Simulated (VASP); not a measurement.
Wanted: the native input for a VASP 6.6.1 run.

- Task: single point
- Functional: BLYP
- Potentials or basis: VASP PAW PBE potentials, release 64 (Ni)
- Cutoff: 520 eV
- k mesh: 15 × 15 × 15
- Occupations: fermi-dirac, width 0.1 eV
- Spin: no spin polarisation
- Dipole correction: no
- Further INCAR settings: ALGO = Normal; EDIFF = 1e-06; NBANDS = 11

The structure of Ni lies in POSCAR:

```
Ni
1.0
    0.0000000000      1.7865802179      1.7865802179
    1.7865802179      0.0000000000      1.7865802179
    1.7865802179      1.7865802179      0.0000000000
Ni
1
Direct
    0.0000000000      0.0000000000      0.0000000000
```

These files were run (other wordings do the same):

INCAR

```
SYSTEM = Ni
AGGAC = 1.0
AGGAX = 1.0
ALDAC = 0.0
ALDAX = 1.0
ALGO = Normal
EDIFF = 1E-6
ENCUT = 520
GGA = B5
ISIF = 2
ISMEAR = -1
LASPH = .TRUE.
LCHARG = .TRUE.
LELF = .TRUE.
LREAL = .FALSE.
LVHAR = .TRUE.
LWAVE = .FALSE.
NBANDS = 11
NELM = 100
PREC = Accurate
SIGMA = 0.1
```

KPOINTS

```
k-points
0
G
  15 15 15
  0 0 0
```

Potentials or basis: VASP PAW PBE potentials, release 64 (Ni).

The run is started by

```console
$ cat potpaw_PBE.64/Ni/POTCAR > POTCAR
$ mpirun -np 1 vasp_std > vasp.out
```

Results of the run:

```json
{
  "Pressure": "0.3 GPa",
  "Band gap on the k mesh": "zero (bands 5 and 6 overlap by 0.91 eV)"
}
```

Caveat: the PAW data sets were made with another functional, which shifts forces and pressure a little; the run has no spin polarisation.

It took 22 s on 1 thread of Intel(R) Xeon(R) Platinum 8259CL CPU @ 2.50GHz (Skylake/Cascade Lake) (shared host), peak memory 0.13 GiB.
